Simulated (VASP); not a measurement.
A run of VASP 6.6.1:

File INCAR:

```
SYSTEM = SiGeO4
ALGO = Normal
EDIFF = 1E-6
ENCUT = 600
GGA = PS
GGA_COMPAT = .FALSE.
ISIF = 2
ISMEAR = 1
ISYM = 0
LASPH = .TRUE.
LCHARG = .FALSE.
LREAL = .FALSE.
LWAVE = .FALSE.
NBANDS = 54
NELM = 120
PREC = Accurate
SIGMA = 0.05
```

The input KPOINTS:

```
Automatic mesh
0
Gamma
  1 1 1
  0.25 0.25 0.25
```

File POSCAR:

```
SiGeO4
1.0
    4.2831100000      0.0000000000      0.0000000000
    0.0000000000      4.2831100000      0.0000000000
    0.0000000000      0.0000000000      5.5134300000
Si Ge O
2 2 8
Direct
    0.9868150000      0.9760400000      0.9629010000
    0.4569550000      0.4619010000      0.7298240000
    0.0220550000      0.0191740000      0.4675240000
    0.5129400000      0.5064230000      0.2611660000
    0.3208820000      0.3329110000      0.9876190000
    0.3031180000      0.3341950000      0.4880880000
    0.6910400000      0.6361620000      0.0112730000
    0.7140180000      0.7165970000      0.4973380000
    0.1493130000      0.8243470000      0.2561170000
    0.1561730000      0.8145250000      0.7686880000
    0.8122120000      0.1891120000      0.2412860000
    0.8184000000      0.2268880000      0.7316880000
```

Potentials or basis: VASP PAW PBE potentials, release 64 (Si, Ge_d, O).

Launch:

```bash
$ cat potpaw_PBE.64/Si/POTCAR potpaw_PBE.64/Ge_d/POTCAR potpaw_PBE.64/O/POTCAR > POTCAR
$ mpirun -np 1 vasp_std > vasp.out
```

Hardware: 1 thread of Intel(R) Xeon(R) Processor (Emerald Rapids) (shared host).

Estimate the wall time of this run.

It took 54 s on 1 thread of Intel(R) Xeon(R) Processor (Emerald Rapids), with other jobs on the host, peak memory 0.24 GiB. Counts: scf iterations 14, k points 4.
